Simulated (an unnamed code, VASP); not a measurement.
## Two plane-wave programs on BN

The input INCAR:

```
SYSTEM = BN
ALGO = Normal
EDIFF = 1E-6
EDIFFG = -0.01
ENCUT = 600
GGA = PE
IBRION = 2
ISIF = 3
ISMEAR = 0
LASPH = .TRUE.
LCHARG = .FALSE.
LREAL = .FALSE.
LWAVE = .FALSE.
NELM = 100
NSW = 100
PREC = Accurate
SIGMA = 0.02
```

KPOINTS

```
k-points
0
G
  12 12 4
  0 0 0
```

Contents of POSCAR:

```
BN
1.0
    2.5039916500      0.0000000000      0.0000000000
   -1.2519958300      2.1685203800      0.0000000000
    0.0000000000      0.0000000000      6.6612000500
B N
2 2
Direct
    0.3333333300      0.6666666700      0.2500000000
    0.6666666700      0.3333333300      0.7500000000
    0.3333333300      0.6666666700      0.7500000000
    0.6666666700      0.3333333300      0.2500000000
```

Input for the unnamed code:

```yaml
crystal:
  lattice:
    - [2.50399165, 0.0, 0.0]
    - [-1.25199583, 2.16852038, 0.0]
    - [0.0, 0.0, 6.66120005]
  atoms:
    - { symbol: B, position: [0.33333333, 0.66666667, 0.25] }
    - { symbol: B, position: [0.66666667, 0.33333333, 0.75] }
    - { symbol: "N", position: [0.33333333, 0.66666667, 0.75] }
    - { symbol: "N", position: [0.66666667, 0.33333333, 0.25] }
basis:
  ecutwfc: 420
kpoints:
  mp_grid: { grid: [12, 12, 4] }
hamiltonian:
  xc: pbe
scf:
  occupations: { method: gaussian, width: 0.02 }
output:
  forces: true
  stress: true
  eigenvalues: true
  write_density: true
  write_potential: true
  elf: true
  volumetric_format: npy
relax:
  adjacent_minimum: "off"
  f_tol: 0.01
  max_steps: 80
  cell: { stress_tol: 0.05 }
```

Alike in both runs: task relaxation of cell and atoms; functional PBE; k mesh 12 × 12 × 4; occupations gaussian, width 0.02 eV; no spin polarisation.

```csv
,VASP,unnamed code
version,VASP 6.6.1,unnamed code
potentials or method,"VASP PAW PBE potentials, release 64 (B, N), cutoff 600 eV","scalar-relativistic, plane waves, PAW"
valence electrons in the cell,16,16
```

```tsv
	VASP	unnamed code	unnamed code less VASP
gap on the k mesh at the Fermi level, each at its own relaxed structure (eV)	4.47	4.40	-0.068
relaxed volume (Å³/atom)	10.44	11.40	+0.963
relaxed length of the cell vector where the two differ most in proportion (Å)	7.638	8.344	+0.7060
```

One of these differences is far larger than is usual between the two programs; its cause wasn't traced.

Noted on VASP's run: the volume moved by over 15 %.

Time and hardware:

- unnamed code: 57 s of wall time on 1 thread of an Intel Xeon Platinum 8375C (Ice Lake), started by `dft run input.yaml --threads 1 --pin off --max-ram 2560MiB --backend cpu --events-out ev --progress --plain --runs-dir out`.

Each time is that of a single run on a shared host, so it is rough. The unnamed code's time covers its whole relaxation, of 26 steps. The unnamed code was a development build. These times show the scale of the cost.
